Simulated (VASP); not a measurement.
# Al2O3 (P-6m2) in VASP: relaxation of cell and atoms with PBEsol

Aim: the relaxation of cell and atoms of Al2O3 with PBEsol.

Program: VASP 6.6.1. These are calculated values, not measurements. Logs are shortened: lines on timing, memory, paths and dates and some standing lists are left out, and cuts for length are marked.

### 1 The cell of the first run

The structure is hexagonal, space group P-6m2 (No. 187). Conventional cell: a = 2.884 Å, b = 2.884 Å, c = 9.337 Å, α = 90.00°, β = 90.00°, γ = 120.00°. Within 2.4 Å of Al (site symmetry 3m) lie 6 O at 1.80 to 2.18 Å. Within 2.4 Å of O (site symmetry 3m) lie 3 Al at 1.80 Å. O (site symmetry -6m2) has 6 Al at 2.18 Å and 12 O at 2.66 to 2.88 Å within 2.9 Å.

### 2 Relaxation of cell and atoms, PBEsol

Input file INCAR:

```
SYSTEM = Al2O3
PREC = Accurate
ENCUT = 1340
EDIFF = 1E-7
ISMEAR = 0
SIGMA = 0.01
LREAL = .FALSE.
LASPH = .TRUE.
NELM = 120
ALGO = Normal
ISIF = 3
LWAVE = .FALSE.
LCHARG = .FALSE.
GGA = PS
IBRION = 2
NSW = 80
EDIFFG = -0.02
GGA_COMPAT = .FALSE.
NELMIN = 4
```

Input file KPOINTS:

```
regular mesh
0
G
  8 8 2
  0 0 0
```

Input file POSCAR:

```
Al2O3
1.0
    2.8843250000      0.0000000000      0.0000000000
   -1.4421625000      2.4978987228      0.0000000000
    0.0000000000      0.0000000000      9.3367540000
Al O
2 3
Direct
    0.0000000000      0.0000000000      0.1499920000
    0.0000000000      0.0000000000      0.8500080000
    0.3333330000      0.6666670000      0.2223170000
    0.6666670000      0.3333330000      0.0000000000
    0.3333330000      0.6666670000      0.7776830000
```

Potentials or basis: VASP PAW PBE potentials, release 64 (Al, O_h).

Run with:

```
$ cat potpaw_PBE.64/Al/POTCAR potpaw_PBE.64/O_h/POTCAR > POTCAR
$ mpirun -np 1 vasp_std > vasp.out
```

OUTCAR:

```text
SYSTEM = Al2O3
   PREC = Accurate
   ENCUT = 1340
   EDIFF = 1E-7
   ISMEAR = 0
   LREAL = .FALSE.
   LASPH = .TRUE.
   NELM = 120
   ISIF = 3
   GGA = PS
   IBRION = 2
   NSW = 80
   EDIFFG = -0.02
   NELMIN = 4

 ion  position               nearest neighbor table
   1  0.000  0.000  0.150-   3 1.80   3 1.80   3 1.80   4 2.18   4 2.18   4 2.18   2 2.80
   2  0.000  0.000  0.850-   5 1.80   5 1.80   5 1.80   4 2.18   4 2.18   4 2.18   1 2.80
   3  0.333  0.667  0.222-   1 1.80   1 1.80   1 1.80
   4  0.667  0.333  0.000-   1 2.18   2 2.18   1 2.18   2 2.18   1 2.18   2 2.18
   5  0.333  0.667  0.778-   2 1.80   2 1.80   2 1.80

  LATTYP: Found a hexagonal cell.
 ALAT       =     2.8843250000
 C/A-ratio  =     3.2370672514

  Lattice vectors:

 A1 = (   2.8843250000,   0.0000000000,   0.0000000000)
 A2 = (  -1.4421625000,   2.4978987228,   0.0000000000)
 A3 = (   0.0000000000,   0.0000000000,   9.3367540000)

Analysis of symmetry for initial positions (statically):
=====================================================================
 Subroutine PRICEL returns:
 Original cell was already a primitive cell.

 Routine SETGRP: Setting up the symmetry group for a
 hexagonal supercell.

 Subroutine GETGRP returns: Found 12 space group operations
 (whereof 12 operations were pure point group operations)
 out of a pool of 24 trial point group operations.

The static configuration has the point symmetry D_3h.

Analysis of symmetry for dynamics (positions and initial velocities):
=====================================================================
 Subroutine PRICEL returns:
 Original cell was already a primitive cell.

 Routine SETGRP: Setting up the symmetry group for a
 hexagonal supercell.

 Subroutine GETGRP returns: Found 12 space group operations
 (whereof 12 operations were pure point group operations)
 out of a pool of 24 trial point group operations.

The dynamic configuration has the point symmetry D_3h.

 Subroutine INISYM returns: Found 12 space group operations
 (whereof 12 operations are pure point group operations),
 and found     1 'primitive' translations

----------------------------------------------------------------------------------------

                                     Primitive cell

  volume of cell :      67.2690

  direct lattice vectors                    reciprocal lattice vectors
     2.884325000  0.000000000  0.000000000     0.346701568  0.200168244  0.000000000
    -1.442162500  2.497898723  0.000000000     0.000000000  0.400336487  0.000000000
     0.000000000  0.000000000  9.336754000     0.000000000  0.000000000  0.107103604

  length of vectors
     2.884325000  2.884325000  9.336754000     0.400336487  0.400336487  0.107103604

  position of ions in fractional coordinates (direct lattice)
     0.000000000  0.000000000  0.149992000
     0.000000000  0.000000000  0.850008000
     0.333333000  0.666667000  0.222317000
     0.666667000  0.333333000  0.000000000
     0.333333000  0.666667000  0.777683000

  ion indices of the primitive-cell ions
   primitive index   ion index
                 1           1
                 2           2
                 3           3
                 4           4
                 5           5

----------------------------------------------------------------------------------------

 KPOINTS: regular mesh

Automatic generation of k-mesh.
 Grid dimensions read from file:
 generate k-points for:    8    8    2

 Generating k-lattice:

  Cartesian coordinates                     Fractional coordinates (reciprocal lattice)
     0.043337696  0.025021030  0.000000000     0.125000000  0.000000000  0.000000000
     0.000000000  0.050042061  0.000000000     0.000000000  0.125000000  0.000000000
     0.000000000  0.000000000  0.053551802     0.000000000  0.000000000  0.500000000

  Length of vectors
     0.050042061  0.050042061  0.053551802

  Shift w.r.t. Gamma in fractional coordinates (k-lattice)
     0.000000000  0.000000000  0.000000000

 Subroutine IBZKPT returns following result:
 ===========================================

 Found     20 irreducible k-points:

 Following reciprocal coordinates:
            Coordinates               Weight
  0.000000  0.000000  0.000000      1.000000
  0.125000 -0.000000  0.000000      6.000000
  0.250000 -0.000000  0.000000      6.000000
  0.375000  0.000000  0.000000      6.000000
  0.500000 -0.000000  0.000000      3.000000
  0.125000  0.125000  0.000000      6.000000
[... 12 lines left out ...]
  0.250000  0.250000  0.500000      6.000000
  0.375000  0.250000  0.500000      6.000000
   k-points           NKPTS =     20   k-points in BZ     NKDIM =     20   number of bands    NBANDS=     16
   number of dos      NEDOS =    301   number of ions     NIONS =      5
   total plane-waves  NPLWV = 145152
   dimension x,y,z NGX =    36 NGY =   36 NGZ =  112
   dimension x,y,z NGXF=    72 NGYF=   72 NGZF=  224
   ions per type =               2   3
   NGX,Y,Z   is equivalent  to a cutoff of  20.75, 20.75, 19.94 a.u.
   NGXF,Y,Z  is equivalent  to a cutoff of  41.50, 41.50, 39.88 a.u.
 SYSTEM =  Al2O3
   PREC   = accura    normal or accurate (medium, high low for compatibility)
   ISTART =      0    job   : 0-new  1-cont  2-samecut
   ICHARG =      2    charge: 1-file 2-atom 10-const
   ISPIN  =      1    spin polarized calculation?
   LNONCOLLINEAR =      F non collinear calculations
   LSORBIT =      F    spin-orbit coupling
   LASPH  =      T    aspherical Exc in radial PAW
   ENCUT  = 1340.0 eV  98.49 Ry    9.92 a.u.   8.61  8.61 27.87*2*pi/ulx,y,z
   NELM   =    120;   NELMIN=  4; NELMDL= -5     # of ELM steps
   EDIFF  = 0.1E-06   stopping-criterion for ELM
   LREAL  =      F    real-space projection
   EDIFFG = -.2E-01   stopping-criterion for IOM
   NSW    =     80    number of steps for IOM
   IBRION =      2    ionic relax: 0-MD 1-quasi-New 2-CG
   NFREE  =      1    steps in history (QN), initial steepest desc. (CG)
   ISIF   =      3    stress and relaxation
   ISYM   =      2    0-nonsym 1-usesym 2-fastsym
   POTIM  = 0.5000    time-step for ionic-motion
   TEBEG  =    0.0;   TEEND  =   0.0 temperature during run
   PSTRESS=    0.0 pullay stress
   NELECT =      24.0000    total number of electrons
   NUPDOWN=      -1.0000    fix difference up-down
   EMIN   =  10.00;   EMAX   =-10.00  energy-range for DOS
   EFERMI =   0.00;   METHOD = LEGACY
   ISMEAR =     0;   SIGMA  =   0.01  broadening in eV -4-tet -1-fermi 0-gaus
   EFERMI_NEDOS =   21; number of points for ismear=-14 and -15
   IALGO  =     38    algorithm
   IMIX   =      4    mixing-type and parameters
     AMIX     =   0.40;   BMIX     =  1.00
     AMIX_MAG =   1.60;   BMIX_MAG =  1.00
  volume/ion in A,a.u.               =      13.45        90.79
  Fermi-wavevector in a.u.,A,eV,Ry     =   1.161111  2.194181 18.343074  1.348178
  Thomas-Fermi vector in A             =   2.297686
   LORBIT       =      0    0 simple, 1 ext, 2 COOP (PROOUT), +10 PAW based schemes
   GGA     = PS    functional components
   LHFCALC =     F    Hartree Fock is set to
   AEXX    =    0.0000 exact exchange contribution
   IVDW    =     0    specifies the selected vdW correction
   LEPSILON=     F    determine dielectric tensor
   LRPA    =     F    only Hartree local field effects (RPA)
 conjugate gradient relaxation of ions
 non-spin polarized calculation
 Gauss-broadening in eV      SIGMA  =   0.01
  energy-cutoff  :     1340.00
  volume of cell :       67.27
 maximum number of plane-waves:      7556
 NGX is ok and might be reduce to    36

--------------------------------------- Ionic step        1  -------------------------------------------

 number of electron      24.0000003 magnetization

 Free energy of the ion-electron system (eV)
  ---------------------------------------------------
  ext. energy  EPLUGINS =         0.00000000
  ---------------------------------------------------
  free energy    TOTEN  =       -38.17846258 eV

  energy without entropy =      -38.17846258  energy(sigma->0) =      -38.17846258

------------------------ aborting loop because EDIFF is reached ----------------------------------------

  FORCE on cell =-STRESS in cart. coord.  units (eV):
  Direction    XX          YY          ZZ          XY          YZ          ZX
  --------------------------------------------------------------------------------------
  -------------------------------------------------------------------------------------
  Total       -1.4011834     -1.4011834     -0.9271779      0.0000000      0.0000000      0.0000000
  in kB      -33.3726460    -33.3726460    -22.0830334      0.0000000      0.0000000      0.0000000
  external PRESSURE =     -29.6094418 kB  Pullay stress =       0.0000000 kB
[... 141 lines left out ...]
  energy  without entropy=      -38.1916317989  energy(sigma->0) =      -38.19163180

--------------------------------------- Ionic step        5  -------------------------------------------

 number of electron      24.0000002 magnetization

 Free energy of the ion-electron system (eV)
  ---------------------------------------------------
  ext. energy  EPLUGINS =         0.00000000
  ---------------------------------------------------
  free energy    TOTEN  =       -38.19240254 eV

  energy without entropy =      -38.19240254  energy(sigma->0) =      -38.19240254

 E-fermi :   1.3150     XC(G=0):  -8.6928

 val. band max:        1.2604302377   @ k =   0.1250   0.1250   0.0000
 cond. band min:       6.1799393571   @ k =   0.0000   0.0000   0.0000
 fundamental gap:      4.9195091194
 Fermi energy:         1.3149928013

 k-point     1 :       0.0000    0.0000    0.0000
  band No.  band energies     occupation
      1     -17.5491      2.00000
      2     -16.3912      2.00000
      3     -15.2155      2.00000
      4      -3.8584      2.00000
      5      -0.8739      2.00000
      6      -0.2266      2.00000
[... 8 lines left out ...]
     15       9.2647      0.00000
     16      10.5831      0.00000
[... 391 lines left out ...]
  FREE ENERGIE OF THE ION-ELECTRON SYSTEM (eV)
  ---------------------------------------------------
  free  energy   TOTEN  =       -38.1924025357 eV

  energy  without entropy=      -38.1924025357  energy(sigma->0) =      -38.19240254

 reached required accuracy - stopping structural energy minimisation
```

Run time: 5.2 min. Hardware: 1 thread of Intel Xeon Platinum 8488C (Sapphire Rapids), shared host; peak memory 0.44 GiB.

What came out:

```yaml
Free_energy: -38.1924 eV
Relaxed_volume: 13.18 Å³/atom
Relaxed_cell: a = 2.863 Å, b = 2.863 Å, c = 9.283 Å, α = 90.00°, β = 90.00°, γ = 120.00°
Space_group_after_relaxing_to_0.1_Å: P-6m2 (No. 187)
Energy_gained_by_relaxing: 2.8 meV/atom
Ionic_steps: 5
Pressure_after_relaxing: 0.0 GPa
Largest_force_after_relaxing: 0.017 eV/Å
Band_gap_on_the_k_mesh: 4.92 eV (least direct gap 5.16 eV)
```

Forces in eV/Å, atoms in the order of the input:
```
Al   0.000  0.000  0.011
Al   0.000  0.000 -0.011
O    0.000  0.000  0.017
O    0.000  0.000  0.000
O    0.000  0.000 -0.017
```

Step by step:
```tsv
step	energy change (eV)	largest force (eV/Å)	pressure (GPa)	volume (Å³)
1	0.0000	0.1222	-2.96	67.27
2	-0.0018	0.3300	2.91	64.88
3	-0.0129	0.1716	-0.01	66.01
4	-0.0132	0.1697	-0.04	65.82
5	-0.0139	0.0174	-0.03	65.91
```

Final structure:
```cif
data_structure
_symmetry_space_group_name_H-M 'P 1'
_symmetry_Int_Tables_number 1
_cell_length_a 2.8633
_cell_length_b 2.8633
_cell_length_c 9.2835
_cell_angle_alpha 90.000
_cell_angle_beta 90.000
_cell_angle_gamma 120.000
_cell_volume 65.91
loop_
_atom_site_label
_atom_site_type_symbol
_atom_site_fract_x
_atom_site_fract_y
_atom_site_fract_z
_atom_site_occupancy
Al1 Al 0.00000 0.00000 0.14924 1
Al2 Al 0.00000 0.00000 0.85076 1
O1 O 0.33333 0.66667 0.22223 1
O2 O 0.66667 0.33333 0.00000 1
O3 O 0.33333 0.66667 0.77777 1
```

Caveat: the PAW data sets were made with another functional, which shifts forces and pressure a little. A k mesh can miss the band edges.
